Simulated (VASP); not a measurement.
# Te2W in VASP: single point with PBEsol+D3(BJ)

Aim: the single point of Te2W with PBEsol+D3(BJ).

Program: VASP 6.6.1. These are calculated values, not measurements. Logs are shortened: lines on timing, memory, paths and dates and some standing lists are left out, and cuts for length are marked.

## 1. The cell of the first run

The cell holds a slab with vacuum, 3 atoms: a = 3.450 Å, b = 3.450 Å, c = 25.320 Å, α = 90.00°, β = 90.00°, γ = 120.00°.

## 2. Single point, PBEsol+D3(BJ)

Input file INCAR:

```
ALGO     = Normal         # electronic algorithm
DIPOL    = 0.5 0.5 0.374
EDIFF    = 1E-6           # SCF threshold, eV
ENCUT    = 400            # plane-wave cutoff, eV
GGA      = PS             # functional
GGA_COMPAT= F            
IDIPOL   = 3            
ISIF     = 2              # what is computed and relaxed
ISMEAR   = 0              # smearing method
IVDW     = 12             # dispersion correction
LASPH    = T              # aspherical terms in the spheres
LCHARG   = F              # write CHGCAR
LDIPOL   = T            
LREAL    = F              # projectors in reciprocal space
LWAVE    = F              # write WAVECAR
NBANDS   = 20             # bands
NELM     = 120            # most SCF steps
NELMDL   = -8           
PREC     = Accurate       # precision mode
SIGMA    = 0.04           # smearing width, eV
```

Input file KPOINTS:

```
k-points
0
Gamma
  12 12 1
```

Input file POSCAR:

```
Te2W
1.0
    3.4500125754      0.0000000000      0.0000000000
   -1.7250062877      2.9877985336      0.0000000000
    0.0000000000      0.0000000000     25.3200000000
Te W
2 1
Direct
    0.6666666667      0.3333333333      0.3023061857
    0.6666666667      0.3333333333      0.4462453670
    0.3333333333      0.6666666667      0.3742449946
```

Potentials or basis: VASP PAW PBE potentials, release 64 (Te, W_sv).

The run is started by

```console
$ cat potpaw_PBE.64/Te/POTCAR potpaw_PBE.64/W_sv/POTCAR > POTCAR
$ mpirun -np 1 vasp_std > vasp.out
```

OUTCAR:

```text
EDIFF = 1E-6
   ENCUT = 400
   GGA = PS
   ISIF = 2
   ISMEAR = 0
   IVDW = 12
   LASPH = T
   LREAL = F
   NELM = 120
   NELMDL = -8
   PREC = Accurate
 IVDW          = 12

 ion  position               nearest neighbor table
   1  0.667  0.333  0.302-   3 2.70   3 2.70   3 2.70   2 3.64
   2  0.667  0.333  0.446-   3 2.70   3 2.70   3 2.70   1 3.64
   3  0.333  0.667  0.374-   1 2.70   1 2.70   1 2.70   2 2.70   2 2.70   2 2.70

  LATTYP: Found a hexagonal cell.
 ALAT       =     3.4500125754
 C/A-ratio  =     7.3391036834

  Lattice vectors:

 A1 = (   3.4500125754,   0.0000000000,   0.0000000000)
 A2 = (  -1.7250062877,   2.9877985336,   0.0000000000)
 A3 = (   0.0000000000,   0.0000000000,  25.3200000000)

Analysis of symmetry for initial positions (statically):
=====================================================================
 Subroutine PRICEL returns:
 Original cell was already a primitive cell.

 Routine SETGRP: Setting up the symmetry group for a
 hexagonal supercell.

 Subroutine GETGRP returns: Found  6 space group operations
 (whereof  6 operations were pure point group operations)
 out of a pool of 24 trial point group operations.

The static configuration has the point symmetry C_3v.

Analysis of symmetry for dynamics (positions and initial velocities):
=====================================================================
 Subroutine PRICEL returns:
 Original cell was already a primitive cell.

 Routine SETGRP: Setting up the symmetry group for a
 hexagonal supercell.

 Subroutine GETGRP returns: Found  6 space group operations
 (whereof  6 operations were pure point group operations)
 out of a pool of 24 trial point group operations.

The dynamic configuration has the point symmetry C_3v.

 Subroutine INISYM returns: Found  6 space group operations
 (whereof  6 operations are pure point group operations),
 and found     1 'primitive' translations

----------------------------------------------------------------------------------------

                                     Primitive cell

  volume of cell :     260.9971

  direct lattice vectors                    reciprocal lattice vectors
     3.450012575  0.000000000  0.000000000     0.289854016  0.167347294  0.000000000
    -1.725006288  2.987798534  0.000000000     0.000000000  0.334694588  0.000000000
     0.000000000  0.000000000 25.320000000     0.000000000  0.000000000  0.039494471

  length of vectors
     3.450012575  3.450012575 25.320000000     0.334694588  0.334694588  0.039494471

  position of ions in fractional coordinates (direct lattice)
     0.666666667  0.333333333  0.302306186
     0.666666667  0.333333333  0.446245367
     0.333333333  0.666666667  0.374244995

  ion indices of the primitive-cell ions
   primitive index   ion index
                 1           1
                 2           2
                 3           3

----------------------------------------------------------------------------------------

 KPOINTS: k-points

Automatic generation of k-mesh.
 Grid dimensions read from file:
 generate k-points for:   12   12    1

 Generating k-lattice:

  Cartesian coordinates                     Fractional coordinates (reciprocal lattice)
     0.024154501  0.013945608  0.000000000     0.083333333  0.000000000  0.000000000
     0.000000000  0.027891216  0.000000000     0.000000000  0.083333333  0.000000000
     0.000000000  0.000000000  0.039494471     0.000000000  0.000000000  1.000000000

  Length of vectors
     0.027891216  0.027891216  0.039494471

  Shift w.r.t. Gamma in fractional coordinates (k-lattice)
     0.000000000  0.000000000  0.000000000

 Subroutine IBZKPT returns following result:
 ===========================================

 Found     19 irreducible k-points:

 Following reciprocal coordinates:
            Coordinates               Weight
  0.000000  0.000000  0.000000      1.000000
  0.083333 -0.000000  0.000000      6.000000
  0.166667  0.000000  0.000000      6.000000
  0.250000 -0.000000  0.000000      6.000000
  0.333333 -0.000000  0.000000      6.000000
  0.416667 -0.000000  0.000000      6.000000
[... 11 lines left out ...]
  0.333333  0.250000  0.000000     12.000000
  0.333333  0.333333  0.000000      2.000000
   k-points           NKPTS =     19   k-points in BZ     NKDIM =     19   number of bands    NBANDS=     20
   number of dos      NEDOS =    301   number of ions     NIONS =      3
   total plane-waves  NPLWV =  96768
   dimension x,y,z NGX =    24 NGY =   24 NGZ =  168
   dimension x,y,z NGXF=    48 NGYF=   48 NGZF=  336
   ions per type =               2   1
   NGX,Y,Z   is equivalent  to a cutoff of  11.56, 11.56, 11.03 a.u.
   NGXF,Y,Z  is equivalent  to a cutoff of  23.13, 23.13, 22.06 a.u.
 SYSTEM =  unknown system
   PREC   = accura    normal or accurate (medium, high low for compatibility)
   ISTART =      0    job   : 0-new  1-cont  2-samecut
   ICHARG =      2    charge: 1-file 2-atom 10-const
   ISPIN  =      1    spin polarized calculation?
   LNONCOLLINEAR =      F non collinear calculations
   LSORBIT =      F    spin-orbit coupling
   LASPH  =      T    aspherical Exc in radial PAW
   ENCUT  =  400.0 eV  29.40 Ry    5.42 a.u.   5.63  5.63 41.29*2*pi/ulx,y,z
   NELM   =    120;   NELMIN=  2; NELMDL= -8     # of ELM steps
   EDIFF  = 0.1E-05   stopping-criterion for ELM
   LREAL  =      F    real-space projection
   EDIFFG = 0.1E-04   stopping-criterion for IOM
   NSW    =      0    number of steps for IOM
   IBRION =     -1    ionic relax: 0-MD 1-quasi-New 2-CG
   NFREE  =      0    steps in history (QN), initial steepest desc. (CG)
   ISIF   =      2    stress and relaxation
   ISYM   =      2    0-nonsym 1-usesym 2-fastsym
   POTIM  = 0.5000    time-step for ionic-motion
   TEBEG  =    0.0;   TEEND  =   0.0 temperature during run
   PSTRESS=    0.0 pullay stress
   NELECT =      26.0000    total number of electrons
   NUPDOWN=      -1.0000    fix difference up-down
   EMIN   =  10.00;   EMAX   =-10.00  energy-range for DOS
   EFERMI =   0.00;   METHOD = LEGACY
   ISMEAR =     0;   SIGMA  =   0.04  broadening in eV -4-tet -1-fermi 0-gaus
   EFERMI_NEDOS =   21; number of points for ismear=-14 and -15
   IALGO  =     38    algorithm
   IMIX   =      4    mixing-type and parameters
     AMIX     =   0.40;   BMIX     =  1.00
     AMIX_MAG =   1.60;   BMIX_MAG =  1.00
  volume/ion in A,a.u.               =      87.00       587.10
  Fermi-wavevector in a.u.,A,eV,Ry     =   0.758905  1.434122  7.836095  0.575937
  Thomas-Fermi vector in A             =   1.857580
   LORBIT       =      0    0 simple, 1 ext, 2 COOP (PROOUT), +10 PAW based schemes
   GGA     = PS    functional components
   LHFCALC =     F    Hartree Fock is set to
   AEXX    =    0.0000 exact exchange contribution
   IVDW    =    12    specifies the selected vdW correction
   LEPSILON=     F    determine dielectric tensor
   LRPA    =     F    only Hartree local field effects (RPA)
 non-spin polarized calculation
 Gauss-broadening in eV      SIGMA  =   0.04
  energy-cutoff  :      400.00
  volume of cell :      261.00
 maximum number of plane-waves:      4787
 NGX is ok and might be reduce to    24
   NGX = 11   NGY = 11   NGZ = 83

 dipolmoment           0.000000      0.000000      0.000062 electrons x Angstroem

 number of electron      25.9999999 magnetization

 dipolmoment           0.000000      0.000000     -0.000112 electrons x Angstroem

 Free energy of the ion-electron system (eV)
  ---------------------------------------------------
  ext. energy  EPLUGINS =         0.00000000
  ---------------------------------------------------
  free energy    TOTEN  =       -21.02117784 eV

  energy without entropy =      -21.02117784  energy(sigma->0) =      -21.02117784

 E-fermi :  -0.8937     XC(G=0):  -3.4310

 val. band max:       -1.1341139493   @ k =   0.3333   0.3333   0.0000
 cond. band min:       0.1912444487   @ k =   0.1667   0.1667   0.0000
 fundamental gap:      1.3253583980
 Fermi energy:        -0.8937022075

 k-point     1 :       0.0000    0.0000    0.0000
  band No.  band energies     occupation
      1     -74.9077      2.00000
      2     -39.1847      2.00000
      3     -39.0677      2.00000
      4     -39.0677      2.00000
      5     -14.5121      2.00000
      6     -13.3140      2.00000
[... 12 lines left out ...]
     19       3.2247      0.00000
     20       3.7256      0.00000

 k-point     2 :       0.0833   -0.0000    0.0000
  band No.  band energies     occupation
      1     -74.9074      2.00000
      2     -39.1828      2.00000
      3     -39.0771      2.00000
      4     -39.0699      2.00000
      5     -14.3998      2.00000
      6     -13.2397      2.00000
[... 12 lines left out ...]
     19       3.3523      0.00000
     20       3.8617      0.00000

 k-point     3 :       0.1667    0.0000    0.0000
  band No.  band energies     occupation
      1     -74.9064      2.00000
      2     -39.1776      2.00000
      3     -39.1026      2.00000
      4     -39.0760      2.00000
      5     -14.0722      2.00000
      6     -13.0232      2.00000
[... 12 lines left out ...]
     19       3.7172      0.00000
     20       4.2035      0.00000

 k-point     4 :       0.2500   -0.0000    0.0000
  band No.  band energies     occupation
      1     -74.9052      2.00000
      2     -39.1704      2.00000
      3     -39.1372      2.00000
      4     -39.0842      2.00000
      5     -13.5599      2.00000
      6     -12.6877      2.00000
[... 314 lines left out ...]
 k-point    18 :       0.3333    0.2500    0.0000
  band No.  band energies     occupation
      1     -74.9021      2.00000
      2     -39.1820      2.00000
      3     -39.1535      2.00000
      4     -39.1403      2.00000
      5     -11.7905      2.00000
      6     -11.5796      2.00000
[... 12 lines left out ...]
     19       4.6324      0.00000
     20       5.9039      0.00000

 k-point    19 :       0.3333    0.3333    0.0000
  band No.  band energies     occupation
      1     -74.9020      2.00000
      2     -39.1715      2.00000
      3     -39.1566      2.00000
      4     -39.1526      2.00000
      5     -11.6582      2.00000
      6     -11.4962      2.00000
[... 12 lines left out ...]
     19       4.0298      0.00000
     20       5.9598      0.00000

------------------------ aborting loop because EDIFF is reached ----------------------------------------

 vacuum level on the upper side and lower side of the slab       (xc-potential included)        -0.009        -0.007

 Edisp (eV)   -1.08227

 E8    (eV) :    -0.7793

  FORCE on cell =-STRESS in cart. coord.  units (eV):
  Direction    XX          YY          ZZ          XY          YZ          ZX
  --------------------------------------------------------------------------------------
  -------------------------------------------------------------------------------------
  Total       0.09845     0.09845     0.21761     0.00000     0.00000     0.00000
  in kB       0.60434     0.60434     1.33582     0.00000     0.00000     0.00000
  external pressure =        0.85 kB  Pullay stress =        0.00 kB

 VOLUME and BASIS-vectors are now :
 -----------------------------------------------------------------------------
  energy-cutoff  :      400.00
  volume of cell :      261.00
      direct lattice vectors                 reciprocal lattice vectors
     3.450012575  0.000000000  0.000000000     0.289854016  0.167347294  0.000000000
    -1.725006288  2.987798534  0.000000000     0.000000000  0.334694588  0.000000000
     0.000000000  0.000000000 25.320000000     0.000000000  0.000000000  0.039494471

 POSITION                                       TOTAL-FORCE (eV/Angst)
 -----------------------------------------------------------------------------------
      1.72501      0.99593      7.65439         0.000000      0.000000     -0.075406
      1.72501      0.99593     11.29893         0.000000     -0.000000      0.056298
     -0.00000      1.99187      9.47588        -0.000000      0.000000      0.019107
 -----------------------------------------------------------------------------------
    total drift:                                0.000000     -0.000000     -0.000363

  FREE ENERGIE OF THE ION-ELECTRON SYSTEM (eV)
  ---------------------------------------------------
  free  energy   TOTEN  =       -22.1034516692 eV

  energy  without entropy=      -22.1034516692  energy(sigma->0) =      -22.10345167

 vacuum level on the upper side and lower side of the slab         3.582         3.584
```

It took 88 s on 1 thread of Intel Xeon 8481C, shared host; peak memory 0.32 GiB.

What came out:

```
Free energy                : -22.1035 eV
Largest force              : 0.075 eV/Å
Band gap on the k mesh     : 1.33 eV (least direct gap 1.35 eV)
Dispersion energy per atom : -0.361 eV
```

Forces in eV/Å, atoms in the order of the input:
```
Te   0.000  0.000 -0.075
Te   0.000  0.000  0.056
W    0.000  0.000  0.019
```

Caveat: the PAW data sets were made with another functional, which shifts forces and pressure a little; spin-orbit coupling is left out, which moves the levels of the heavy elements.
